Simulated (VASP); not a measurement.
# CdSe (F-43m) in VASP: notebook

CdSe is run at these levels: PBE; tasks: single point.

All numbers are computed with VASP 6.6.1; they aren't measurements. Logs are shortened: lines on timing, memory, paths and dates and some standing lists are left out, and cuts for length are marked.

**1. The cell of the first run**

It takes space group F-43m (No. 216, cubic). The conventional cell has a = 6.141 Å, b = 6.141 Å, c = 6.141 Å, α = 90.00°, β = 90.00°, γ = 90.00°. Within 3.5 Å of Cd (site symmetry -43m) lie 4 Se at 2.66 Å. Se (site symmetry -43m) has 4 Cd at 2.66 Å within 3.5 Å.

**2. Single point, PBE**

INCAR reads:

```
SYSTEM = CdSe
PREC     = Accurate       ! precision mode
ENCUT    = 500            ! plane-wave cutoff, eV
EDIFF    = 1E-6           ! SCF threshold, eV
ISMEAR   = 0              ! smearing method
SIGMA    = 0.02           ! smearing width, eV
LREAL    = .False.        ! projectors in reciprocal space
LASPH    = .True.         ! aspherical terms in the spheres
NELM     = 120            ! most SCF steps
ALGO     = Normal         ! electronic algorithm
ISIF     = 2              ! what is computed and relaxed
LWAVE    = .False.        ! write WAVECAR
LCHARG   = .False.        ! write CHGCAR
GGA      = PE             ! functional
NBANDS   = 16             ! bands
GGA_COMPAT= .False.
```

KPOINTS reads:

```
Automatic mesh
0
Gamma
  8 8 8
  0 0 0
```

POSCAR reads:

```
CdSe
1.0
    0.0000000000      3.0702711986      3.0702711986
    3.0702711986      0.0000000000      3.0702711986
    3.0702711986      3.0702711986      0.0000000000
Cd Se
1 1
Direct
    0.0000000000      0.0000000000      0.0000000000
    0.7500000000      0.7500000000      0.7500000000
```

Potentials or basis: VASP PAW PBE potentials, release 64 (Cd, Se).

The run is started by

```console
$ cat potpaw_PBE.64/Cd/POTCAR potpaw_PBE.64/Se/POTCAR > POTCAR
$ mpirun -np 1 vasp_std > vasp.out
```

OUTCAR:

```text
SYSTEM = CdSe
   PREC = Accurate
   ENCUT = 500
   EDIFF = 1E-6
   ISMEAR = 0
   LREAL = .False.
   LASPH = .True.
   NELM = 120
   ISIF = 2
   GGA = PE

 ion  position               nearest neighbor table
   1  0.000  0.000  0.000-   2 2.66   2 2.66   2 2.66   2 2.66
   2  0.750  0.750  0.750-   1 2.66   1 2.66   1 2.66   1 2.66

  LATTYP: Found a face centered cubic cell.
 ALAT       =     6.1405423972

  Lattice vectors:

 A1 = (   0.0000000000,   3.0702711986,   3.0702711986)
 A2 = (   3.0702711986,   0.0000000000,   3.0702711986)
 A3 = (   3.0702711986,   3.0702711986,   0.0000000000)

Analysis of symmetry for initial positions (statically):
=====================================================================
 Subroutine PRICEL returns:
 Original cell was already a primitive cell.

 Routine SETGRP: Setting up the symmetry group for a
 face centered cubic supercell.

 Subroutine GETGRP returns: Found 24 space group operations
 (whereof 24 operations were pure point group operations)
 out of a pool of 48 trial point group operations.

The static configuration has the point symmetry T_d .

Analysis of symmetry for dynamics (positions and initial velocities):
=====================================================================
 Subroutine PRICEL returns:
 Original cell was already a primitive cell.

 Routine SETGRP: Setting up the symmetry group for a
 face centered cubic supercell.

 Subroutine GETGRP returns: Found 24 space group operations
 (whereof 24 operations were pure point group operations)
 out of a pool of 48 trial point group operations.

The dynamic configuration has the point symmetry T_d .

 Subroutine INISYM returns: Found 24 space group operations
 (whereof 24 operations are pure point group operations),
 and found     1 'primitive' translations

----------------------------------------------------------------------------------------

                                     Primitive cell

  volume of cell :      57.8842

  direct lattice vectors                    reciprocal lattice vectors
     0.000000000  3.070271199  3.070271199    -0.162852063  0.162852063  0.162852063
     3.070271199  0.000000000  3.070271199     0.162852063 -0.162852063  0.162852063
     3.070271199  3.070271199  0.000000000     0.162852063  0.162852063 -0.162852063
[... 74 lines left out ...]
 SYSTEM =  CdSe
   PREC   = accura    normal or accurate (medium, high low for compatibility)
   ISTART =      0    job   : 0-new  1-cont  2-samecut
   ICHARG =      2    charge: 1-file 2-atom 10-const
   ISPIN  =      1    spin polarized calculation?
   LNONCOLLINEAR =      F non collinear calculations
   LSORBIT =      F    spin-orbit coupling
   LASPH  =      T    aspherical Exc in radial PAW
   ENCUT  =  500.0 eV  36.75 Ry    6.06 a.u.   7.92  7.92  7.92*2*pi/ulx,y,z
   NELM   =    120;   NELMIN=  2; NELMDL= -5     # of ELM steps
   EDIFF  = 0.1E-05   stopping-criterion for ELM
   LREAL  =      F    real-space projection
   EDIFFG = 0.1E-04   stopping-criterion for IOM
   NSW    =      0    number of steps for IOM
   IBRION =     -1    ionic relax: 0-MD 1-quasi-New 2-CG
   NFREE  =      0    steps in history (QN), initial steepest desc. (CG)
   ISIF   =      2    stress and relaxation
   ISYM   =      2    0-nonsym 1-usesym 2-fastsym
   POTIM  = 0.5000    time-step for ionic-motion
   TEBEG  =    0.0;   TEEND  =   0.0 temperature during run
   PSTRESS=    0.0 pullay stress
   NELECT =      18.0000    total number of electrons
   NUPDOWN=      -1.0000    fix difference up-down
   EMIN   =  10.00;   EMAX   =-10.00  energy-range for DOS
   EFERMI =   0.00;   METHOD = LEGACY
   ISMEAR =     0;   SIGMA  =   0.02  broadening in eV -4-tet -1-fermi 0-gaus
   EFERMI_NEDOS =   21; number of points for ismear=-14 and -15
   IALGO  =     38    algorithm
   IMIX   =      4    mixing-type and parameters
     AMIX     =   0.40;   BMIX     =  1.00
     AMIX_MAG =   1.60;   BMIX_MAG =  1.00
  volume/ion in A,a.u.               =      28.94       195.31
  Fermi-wavevector in a.u.,A,eV,Ry     =   1.109121  2.095935 16.737199  1.230149
  Thomas-Fermi vector in A             =   2.245657
   LORBIT       =      0    0 simple, 1 ext, 2 COOP (PROOUT), +10 PAW based schemes
   GGA     = PE    functional components
   LHFCALC =     F    Hartree Fock is set to
   AEXX    =    0.0000 exact exchange contribution
   IVDW    =     0    specifies the selected vdW correction
   LEPSILON=     F    determine dielectric tensor
   LRPA    =     F    only Hartree local field effects (RPA)
 non-spin polarized calculation
 Gauss-broadening in eV      SIGMA  =   0.02
  energy-cutoff  :      500.00
  volume of cell :       57.88
 maximum number of plane-waves:      1480
   NGX = 15   NGY = 15   NGZ = 15

 number of electron      18.0000008 magnetization

 Free energy of the ion-electron system (eV)
  ---------------------------------------------------
  ext. energy  EPLUGINS =         0.00000000
  ---------------------------------------------------
  free energy    TOTEN  =        -5.49043861 eV

  energy without entropy =       -5.49043861  energy(sigma->0) =       -5.49043861

 E-fermi :   0.8280     XC(G=0):  -8.7565

 val. band max:        0.7188391112   @ k =   0.0000   0.0000   0.0000
 cond. band min:       1.2682411349   @ k =   0.0000   0.0000   0.0000
 fundamental gap:      0.5494020237
 Fermi energy:         0.8280367714

 k-point     1 :       0.0000    0.0000    0.0000
  band No.  band energies     occupation
      1     -11.7183      2.00000
      2      -7.1233      2.00000
      3      -7.1233      2.00000
      4      -7.1233      2.00000
      5      -6.7789      2.00000
      6      -6.7789      2.00000
[... 433 lines left out ...]
      3      -6.9804      2.00000
      4      -6.7961      2.00000
      5      -6.7636      2.00000
      6      -6.4246      2.00000
[... 8 lines left out ...]
     15      12.3171      0.00000
     16      13.2546      0.00000

 [... further k-points ...]
[... 5 lines left out ...]
  --------------------------------------------------------------------------------------
  -------------------------------------------------------------------------------------
  Total        0.5663912      0.5663912      0.5663912      0.0000000      0.0000000     -0.0000000
  in kB       15.6771412     15.6771412     15.6771412      0.0000000      0.0000000     -0.0000000
  external PRESSURE =      15.6771412 kB  Pullay stress =       0.0000000 kB

 VOLUME and BASIS-vectors are now :
 -----------------------------------------------------------------------------
  energy-cutoff  :      500.00
  volume of cell :       57.88
      direct lattice vectors                 reciprocal lattice vectors
     0.000000000  3.070271199  3.070271199    -0.162852063  0.162852063  0.162852063
     3.070271199  0.000000000  3.070271199     0.162852063 -0.162852063  0.162852063
     3.070271199  3.070271199  0.000000000     0.162852063  0.162852063 -0.162852063

 POSITION                                       TOTAL-FORCE (eV/Angst)
 -----------------------------------------------------------------------------------
      0.00000      0.00000      0.00000         0.000000      0.000000      0.000000
      4.60541      4.60541      4.60541        -0.000000     -0.000000     -0.000000
 -----------------------------------------------------------------------------------
    total drift:                               -0.000000     -0.000000     -0.000000

  FREE ENERGIE OF THE ION-ELECTRON SYSTEM (eV)
  ---------------------------------------------------
  free  energy   TOTEN  =        -5.4904386125 eV

  energy  without entropy=       -5.4904386125  energy(sigma->0) =       -5.49043861
```

stdout:

```text
POSCAR found type information on POSCAR CdSe
 POSCAR found :  2 types and       2 ions
 scaLAPACK will be used
 LDA part: xc-table for (Slater+PW92), standard interpolation
 POSCAR, INCAR and KPOINTS ok, starting setup
 FFT: planning ... GRIDC
 FFT: planning ... GRID_SOFT
 FFT: planning ... GRID
 WAVECAR not read
 entering main loop
```

Wall time 15 s (1 thread of Intel Xeon (Emerald Rapids), shared host); peak memory 0.18 GiB.

Results:

| Quantity | Value |
| --- | --- |
| Free energy | -5.4904 eV |
| Pressure | 1.6 GPa |
| Band gap on the k mesh | 0.55 eV |

Levels at points of the mesh, in eV from the valence-band top:
```
           k point  band 6  band 7  band 8  band 9  band 10  band 11  band 12  band 13
(0.00, 0.00, 0.00)   -7.50    0.00    0.00    0.00     0.55     5.93     5.93     5.93
(0.50, 0.00, 0.00)   -7.22   -4.22   -0.71   -0.71     2.36     6.44     6.44     7.34
(0.50, 0.50, 0.00)   -7.16   -3.95   -1.76   -1.76     3.19     3.73     8.98    10.05
```

Caveat: semilocal functionals underestimate gaps, and a narrow one can read as zero.

**3. Single point, PBE**

INCAR reads:

```
SYSTEM = CdSe
  PREC = Accurate
  ENCUT = 500
  EDIFF = 1E-6
  ISMEAR = 0
  SIGMA = 0.02
  LREAL = .False.
  LASPH = .True.
  NELM = 120
  ALGO = Normal
  ISIF = 2
  LWAVE = .False.
  LCHARG = .False.
  GGA = PE
  NBANDS = 16
  GGA_COMPAT = .False.
```

KPOINTS reads:

```
regular mesh
0
Gamma
  6 6 6
  0 0 0
```

POSCAR is that of step 2.

Potentials or basis: VASP PAW PBE potentials, release 64 (Cd, Se).

The run is started by

```console
$ cat potpaw_PBE.64/Cd/POTCAR potpaw_PBE.64/Se/POTCAR > POTCAR
$ mpirun -np 1 vasp_std > vasp.out
```

It used 11 s of CPU time on 1 thread of Intel Xeon 8481C, on a shared host.

The run converged. Its results:

- Free energy: -5.4865 eV
- Pressure: 1.6 GPa
- Band gap on the k mesh: 0.55 eV

Levels at points of the mesh, in eV from the valence-band top:
| k point | band 6 | band 7 | band 8 | band 9 | band 10 | band 11 | band 12 | band 13 |
| --- | --- | --- | --- | --- | --- | --- | --- | --- |
| (0.00, 0.00, 0.00) | -7.50 | 0.00 | 0.00 | 0.00 | 0.55 | 5.93 | 5.93 | 5.93 |
| (0.50, 0.00, 0.00) | -7.23 | -4.23 | -0.71 | -0.71 | 2.35 | 6.43 | 6.43 | 7.34 |
| (0.50, 0.50, 0.00) | -7.17 | -3.95 | -1.76 | -1.76 | 3.19 | 3.73 | 8.98 | 10.05 |

Caveat: semilocal functionals underestimate gaps, and a narrow one can read as zero.
